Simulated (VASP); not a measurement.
Set up this calculation in VASP 6.6.1, as the native input.

```
Task                   : single point
Functional             : r2SCAN
Potentials or basis    : VASP PAW PBE potentials, release 64 (Tl_d, O)
Cutoff                 : 520 eV
k mesh                 : 12 × 12 × 6
Occupations            : gaussian, width 0.1 eV
Spin                   : no spin polarisation
Dipole correction      : no
Further INCAR settings : ALGO = Normal; EDIFF = 1e-07; NBANDS = 34
```

TlO2:

```xyz
6
Lattice="3.2802 0.0000 0.0000 0.0000 3.2802 0.0000 0.0000 0.0000 6.5216" Properties=species:S:1:pos:R:3 pbc="T T T"
Tl    0.0000    1.6401    4.6961
Tl    1.6401    0.0000    1.8255
O     0.0000    0.0000    0.0000
O     1.6401    1.6401    0.0000
O     0.0000    1.6401    2.4110
O     1.6401    0.0000    4.1106
```

The input as run:

POSCAR

```
TlO2
1.0
    3.2801706000      0.0000000000      0.0000000000
    0.0000000000      3.2801706000      0.0000000000
    0.0000000000      0.0000000000      6.5216169454
Tl O
2 4
Direct
    0.0000000000      0.5000000000      0.7200808439
    0.5000000000      0.0000000000      0.2799191561
    0.0000000000      0.0000000000      0.0000000000
    0.5000000000      0.5000000000      0.0000000000
    0.0000000000      0.5000000000      0.3697002512
    0.5000000000      0.0000000000      0.6302997488
```

INCAR.step1

```
  ALGO = Normal
  EDIFF = 1E-4
  ENCUT = 520
  GGA = PE
  ISMEAR = 0
  LASPH = T
  LCHARG = F
  LREAL = F
  LWAVE = T
  NBANDS = 34
  NELM = 80
  PREC = Accurate
  SIGMA = 0.1
```

INCAR.step2

```
  ALGO = Normal
  EDIFF = 1E-7
  ENCUT = 520
  ISIF = 2
  ISMEAR = 0
  ISTART = 1
  LASPH = T
  LCHARG = F
  LMIXTAU = T
  LREAL = F
  LWAVE = F
  METAGGA = R2SCAN
  NBANDS = 34
  NELM = 80
  PREC = Accurate
  SIGMA = 0.1
```

KPOINTS

```
k-points
0
Gamma
  12 12 6
```

Potentials or basis: VASP PAW PBE potentials, release 64 (Tl_d, O).

Launch:

```bash
$ cat potpaw_PBE.64/Tl_d/POTCAR potpaw_PBE.64/O/POTCAR > POTCAR
$ cp INCAR.step1 INCAR
$ mpirun -np 1 vasp_std > vasp.out
$ cp INCAR.step2 INCAR
$ mpirun -np 1 vasp_std > vasp.out
```

It gave:

The pressure is 0.7 GPa and the largest force is 0.013 eV/Å. The band gap on the k mesh is zero (bands 25 and 26 overlap by 1.67 eV).

Caveat: the PAW data sets were made with another functional, which shifts forces and pressure a little; spin-orbit coupling is left out, which moves the levels of the heavy elements.

Run time: 15 min on 1 thread of Oxide Virtual Turin-like Processor, on a shared host, peak memory 0.29 GiB.
